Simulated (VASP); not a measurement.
# Zn (P6_3/mmc) in VASP: a series of runs

Runs on Zn. Level: PBE. Tasks: electric field gradients.

Everything below comes from runs of VASP 6.6.1. Logs are shortened: lines on timing, memory, paths and dates and some standing lists are left out, and cuts for length are marked.

**1. The cell of the first run**

It takes space group P6_3/mmc (No. 194, hexagonal). Conventional cell: a = 2.610 Å, b = 2.610 Å, c = 4.846 Å, α = 90.00°, β = 90.00°, γ = 120.00°. Zn (site symmetry -6m2) has 12 Zn at 2.61 to 2.85 Å within 3.4 Å.

**2. Electric field gradients, PBE (14.30 Å³/atom)**

The input, INCAR:

```
ALGO = Normal
EDIFF = 1E-8
ENCUT = 520
GGA = PE
ISIF = 2
ISMEAR = -1
LASPH = True
LCHARG = False
LEFG = True
LREAL = False
LWAVE = False
NBANDS = 19
NELM = 60
PREC = Accurate
SIGMA = 0.03
```

The input, KPOINTS:

```
k-points
0
Gamma
  18 18 8
```

The input, POSCAR:

```
Zn
1.0
    2.6103991554      0.0000000000      0.0000000000
   -1.3051995777      2.2606719826      0.0000000000
    0.0000000000      0.0000000000      4.8457186040
Zn
2
Direct
    0.3333333333      0.6666666667      0.2500000000
    0.6666666667      0.3333333333      0.7500000000
```

Potentials or basis: VASP PAW PBE potentials, release 64 (Zn).

Launch:

```console
$ cat potpaw_PBE.64/Zn/POTCAR > POTCAR
$ mpirun -np 1 vasp_std > vasp.out
```

OUTCAR:

```text
EDIFF = 1E-8
   ENCUT = 520
   GGA = PE
   ISIF = 2
   ISMEAR = -1
   LASPH = True
   LREAL = False
   NELM = 60
   PREC = Accurate

 ion  position               nearest neighbor table
   1  0.333  0.667  0.250-   2 2.85   2 2.85   2 2.85   2 2.85   2 2.85   2 2.85
   2  0.667  0.333  0.750-   1 2.85   1 2.85   1 2.85   1 2.85   1 2.85   1 2.85

  LATTYP: Found a hexagonal cell.
 ALAT       =     2.6103991554
 C/A-ratio  =     1.8563132745

  Lattice vectors:

 A1 = (   2.6103991554,   0.0000000000,   0.0000000000)
 A2 = (  -1.3051995777,   2.2606719826,   0.0000000000)
 A3 = (   0.0000000000,   0.0000000000,   4.8457186040)

Analysis of symmetry for initial positions (statically):
=====================================================================
 Subroutine PRICEL returns:
 Original cell was already a primitive cell.

 Routine SETGRP: Setting up the symmetry group for a
 hexagonal supercell.

 Subroutine GETGRP returns: Found 24 space group operations
 (whereof 12 operations were pure point group operations)
 out of a pool of 24 trial point group operations.

The static configuration has the point symmetry D_3d.
 The point group associated with its full space group is D_6h.

Analysis of symmetry for dynamics (positions and initial velocities):
=====================================================================
 Subroutine PRICEL returns:
 Original cell was already a primitive cell.

 Routine SETGRP: Setting up the symmetry group for a
 hexagonal supercell.

 Subroutine GETGRP returns: Found 24 space group operations
 (whereof 12 operations were pure point group operations)
 out of a pool of 24 trial point group operations.

The dynamic configuration has the point symmetry D_3d.
 The point group associated with its full space group is D_6h.

 Subroutine INISYM returns: Found 24 space group operations
 (whereof 12 operations are pure point group operations),
 and found     1 'primitive' translations

----------------------------------------------------------------------------------------

                                     Primitive cell

  volume of cell :      28.5958

  direct lattice vectors                    reciprocal lattice vectors
     2.610399155  0.000000000  0.000000000     0.383083176  0.221173175  0.000000000
    -1.305199578  2.260671983  0.000000000     0.000000000  0.442346350  0.000000000
     0.000000000  0.000000000  4.845718604     0.000000000  0.000000000  0.206367741

  length of vectors
     2.610399155  2.610399155  4.845718604     0.442346350  0.442346350  0.206367741

  position of ions in fractional coordinates (direct lattice)
     0.333333333  0.666666667  0.250000000
     0.666666667  0.333333333  0.750000000

  ion indices of the primitive-cell ions
   primitive index   ion index
                 1           1
                 2           2

----------------------------------------------------------------------------------------

 KPOINTS: k-points

Automatic generation of k-mesh.
 Grid dimensions read from file:
 generate k-points for:   18   18    8

 Generating k-lattice:

  Cartesian coordinates                     Fractional coordinates (reciprocal lattice)
     0.021282399  0.012287399  0.000000000     0.055555556 -0.000000000  0.000000000
     0.000000000  0.024574797  0.000000000     0.000000000  0.055555556  0.000000000
     0.000000000  0.000000000  0.025795968     0.000000000  0.000000000  0.125000000

  Length of vectors
     0.024574797  0.024574797  0.025795968

  Shift w.r.t. Gamma in fractional coordinates (k-lattice)
     0.000000000  0.000000000  0.000000000

 Subroutine IBZKPT returns following result:
 ===========================================

 Found    185 irreducible k-points:

 Following reciprocal coordinates:
            Coordinates               Weight
  0.000000  0.000000  0.000000      1.000000
  0.055556  0.000000  0.000000      6.000000
  0.111111  0.000000  0.000000      6.000000
  0.166667  0.000000  0.000000      6.000000
  0.222222  0.000000  0.000000      6.000000
  0.277778  0.000000  0.000000      6.000000
[... 16 lines left out ...]
  0.333333  0.111111  0.000000     12.000000
  0.388889  0.111111  0.000000     12.000000
 [... further k-points ...]
   k-points           NKPTS =    185   k-points in BZ     NKDIM =    185   number of bands    NBANDS=     19
   number of dos      NEDOS =    301   number of ions     NIONS =      2
   total plane-waves  NPLWV =  14400
   dimension x,y,z NGX =    20 NGY =   20 NGZ =   36
   dimension x,y,z NGXF=    40 NGYF=   40 NGZF=   72
   ions per type =               2
   NGX,Y,Z   is equivalent  to a cutoff of  12.74, 12.74, 12.35 a.u.
   NGXF,Y,Z  is equivalent  to a cutoff of  25.47, 25.47, 24.70 a.u.
 SYSTEM =  unknown system
   PREC   = accura    normal or accurate (medium, high low for compatibility)
   ISTART =      0    job   : 0-new  1-cont  2-samecut
   ICHARG =      2    charge: 1-file 2-atom 10-const
   ISPIN  =      1    spin polarized calculation?
   LNONCOLLINEAR =      F non collinear calculations
   LSORBIT =      F    spin-orbit coupling
   LASPH  =      T    aspherical Exc in radial PAW
   ENCUT  =  520.0 eV  38.22 Ry    6.18 a.u.   4.85  4.85  9.01*2*pi/ulx,y,z
   NELM   =     60;   NELMIN=  2; NELMDL= -5     # of ELM steps
   EDIFF  = 0.1E-07   stopping-criterion for ELM
   LREAL  =      F    real-space projection
   EDIFFG = 0.1E-06   stopping-criterion for IOM
   NSW    =      0    number of steps for IOM
   IBRION =     -1    ionic relax: 0-MD 1-quasi-New 2-CG
   NFREE  =      0    steps in history (QN), initial steepest desc. (CG)
   ISIF   =      2    stress and relaxation
   ISYM   =      2    0-nonsym 1-usesym 2-fastsym
   POTIM  = 0.5000    time-step for ionic-motion
   TEBEG  =    0.0;   TEEND  =   0.0 temperature during run
   PSTRESS=    0.0 pullay stress
   NELECT =      24.0000    total number of electrons
   NUPDOWN=      -1.0000    fix difference up-down
   EMIN   =  10.00;   EMAX   =-10.00  energy-range for DOS
   EFERMI =   0.00;   METHOD = LEGACY
   ISMEAR =    -1;   SIGMA  =   0.03  broadening in eV -4-tet -1-fermi 0-gaus
   EFERMI_NEDOS =   21; number of points for ismear=-14 and -15
   IALGO  =     38    algorithm
   IMIX   =      4    mixing-type and parameters
     AMIX     =   0.40;   BMIX     =  1.00
     AMIX_MAG =   1.60;   BMIX_MAG =  1.00
  volume/ion in A,a.u.               =      14.30        96.49
  Fermi-wavevector in a.u.,A,eV,Ry     =   1.544227  2.918165 32.444939  2.384636
  Thomas-Fermi vector in A             =   2.649777
   LORBIT       =      0    0 simple, 1 ext, 2 COOP (PROOUT), +10 PAW based schemes
   GGA     = PE    functional components
[... 5 lines left out ...]
 non-spin polarized calculation
  energy-cutoff  :      520.00
  volume of cell :       28.60
 maximum number of plane-waves:       786
 NGX is ok and might be reduce to    20

 number of electron      24.0000035 magnetization

 Free energy of the ion-electron system (eV)
  ---------------------------------------------------
  ext. energy  EPLUGINS =         0.00000000
  ---------------------------------------------------
  free energy    TOTEN  =        -2.18727854 eV

  energy without entropy =       -2.18588175  energy(sigma->0) =       -2.18658015

 E-fermi :   3.7227     XC(G=0): -11.8787

 val. band max:        3.7120029195   @ k =   0.3333   0.2778   0.0000
 cond. band min:       3.7656687948   @ k =   0.3333   0.3333   0.1250
 fundamental gap:      0.0536658753
 Fermi energy:         3.7226607595

 k-point     1 :       0.0000    0.0000    0.0000
  band No.  band energies     occupation
      1      -7.3391      2.00000
      2      -5.3380      2.00000
      3      -4.5443      2.00000
      4      -4.2874      2.00000
      5      -4.2874      2.00000
      6      -4.2308      2.00000
[... 11 lines left out ...]
     18      23.3238      0.00000
     19      23.4706      0.00000

 k-point     2 :       0.0556    0.0000    0.0000
  band No.  band energies     occupation
      1      -7.2434      2.00000
      2      -5.2937      2.00000
      3      -4.5336      2.00000
      4      -4.2979      2.00000
      5      -4.2635      2.00000
      6      -4.2423      2.00000
[... 476 lines left out ...]
 k-point    24 :       0.3889    0.1111    0.0000
  band No.  band energies     occupation
      1      -4.9948      2.00000
      2      -4.8938      2.00000
      3      -4.8004      2.00000
      4      -4.2914      2.00000
      5      -4.1558      2.00000
      6      -4.1349      2.00000
[... 11 lines left out ...]
     18      17.2085      0.00000
     19      18.3690      0.00000

 [... further k-points ...]
[... 5 lines left out ...]
  --------------------------------------------------------------------------------------
  -------------------------------------------------------------------------------------
  Total        0.9889921      0.9889921      0.8765315      0.0000000     -0.0000000      0.0000000
  in kB       55.4116071     55.4116071     49.1106231      0.0000000     -0.0000000      0.0000000
  external PRESSURE =      53.3112791 kB  Pullay stress =       0.0000000 kB

 VOLUME and BASIS-vectors are now :
 -----------------------------------------------------------------------------
  energy-cutoff  :      520.00
  volume of cell :       28.60
      direct lattice vectors                 reciprocal lattice vectors
     2.610399155  0.000000000  0.000000000     0.383083176  0.221173175  0.000000000
    -1.305199578  2.260671983  0.000000000     0.000000000  0.442346350  0.000000000
     0.000000000  0.000000000  4.845718604     0.000000000  0.000000000  0.206367741

 POSITION                                       TOTAL-FORCE (eV/Angst)
 -----------------------------------------------------------------------------------
     -0.00000      1.50711      1.21143         0.000000      0.000000      0.000000
      1.30520      0.75356      3.63429         0.000000     -0.000000      0.000000
 -----------------------------------------------------------------------------------
    total drift:                               -0.000000      0.000000     -0.000000

  FREE ENERGIE OF THE ION-ELECTRON SYSTEM (eV)
  ---------------------------------------------------
  free  energy   TOTEN  =        -2.1872785385 eV

  energy  without entropy=       -2.1858817522  energy(sigma->0) =       -2.18658015

 Electric field gradients (V/A^2)
---------------------------------------------------------------------
 ion       V_xx      V_yy      V_zz      V_xy      V_xz      V_yz
---------------------------------------------------------------------
   1     -19.669   -19.669    39.338    -0.001     0.000    -0.000
   2     -19.669   -19.669    39.338    -0.001    -0.000     0.000
---------------------------------------------------------------------

 Electric field gradients after diagonalization (V/A^2)
 (convention: |V_zz| > |V_xx| > |V_yy|)
----------------------------------------------------------------------
 ion       V_xx      V_yy      V_zz     asymmetry (V_yy - V_xx)/ V_zz
----------------------------------------------------------------------
   1     -19.670   -19.668    39.338       0.000
   2     -19.670   -19.668    39.338       0.000
----------------------------------------------------------------------

           NMR quadrupolar parameters

 Cq : quadrupolar parameter    Cq=e*Q*V_zz/h
 eta: asymmetry parameters     (V_yy - V_xx)/ V_zz
 Q  : nuclear electric quadrupole moment in mb (millibarn)
----------------------------------------------------------------------
 ion       Cq(MHz)       eta       Q (mb)
----------------------------------------------------------------------
   1       0.095       0.000       1.000
   2       0.095       0.000       1.000
----------------------------------------------------------------------
```

Wall time 76 s (1 thread of Intel Xeon Platinum 8259CL at 2.50GHz (Skylake/Cascade Lake), shared host); peak memory 0.2 GiB.

What came out:

| Property | Result |
| --- | --- |
| Free energy | -2.1873 eV |
| Pressure | 5.3 GPa |
| Band gap on the k mesh | zero (bands 12 and 13 overlap by 4.65 eV) |
| Largest electric field gradient by atom | Zn +39.3 V/Å² |

Stress tensor (GPa, compression positive):
```
5.54 0.00 0.00
0.00 5.54 0.00
0.00 0.00 4.91
```

Electric field gradients, principal values (V/Å²):
| atom | least | middle | greatest (by size) |
| --- | --- | --- | --- |
| 1 Zn | -19.668 | -19.670 | 39.338 |
| 2 Zn | -19.668 | -19.670 | 39.338 |

Caveat: the cell stands under pressure; without QUAD_EFG the Cq values of the log hold for a quadrupole moment of 1 mb, not for the nuclei.

(Part 1 of 4 ends here.)

The gap in the log of VASP goes by the Fermi energy; the results here count the filled bands.